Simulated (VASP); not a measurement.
Crystal: Fe.

```
Fe
1.0
     2.22014    0.00000    0.00000
     0.00000    2.22014    0.00000
     0.00000    0.00000    2.22014
Fe
1
Cartesian
  0.0000 0.0000 0.0000
```

This cell differs from its parent crystal: volume scaled by 0.92.

Base run:

```yaml
Program: VASP 6.6.1
Functional: revPBE
Potentials_or_basis: VASP PAW PBE potentials, release 64 (Fe_sv)
Cutoff: 600 eV
k_mesh: 15 × 15 × 15
Occupations: fermi-dirac, width 0.1 eV
Spin: no spin polarisation
```

Its results: band gap on the k mesh zero (band 8 reaches 15.33 eV, above the bottom of band 9 at 12.36 eV); pressure 15.8 GPa.

The run is repeated on the same cell with these changes: potentials or basis from VASP PAW PBE potentials, release 64 (Fe_sv) to VASP PAW PBE potentials, release 64 (Fe); cutoff from 600 eV to 520 eV; further incar settings from ALGO = Normal; EDIFF = 1e-06; NBANDS = 14 to ALGO = Normal; EDIFF = 1e-06; NBANDS = 10; valence electrons from 16 to 8. What comes out?

Band gap on the k mesh zero (band 4 reaches 8.80 eV, above the bottom of band 5 at 5.85 eV); pressure 18.3 GPa.

Caveats: the PAW data sets were made with another functional, which shifts forces and pressure a little; the run has no spin polarisation.

Run times: of two timed runs behind this (revPBE single point), the shorter took 6.9 s of wall time and the longer 17 s, on one MPI rank of Intel Xeon Platinum 8375C (Ice Lake) or Intel Xeon Platinum 8488C (Sapphire Rapids). Launch command: `mpirun -np 1 vasp_std > vasp.out`. The hosts were shared, so the times are rough.
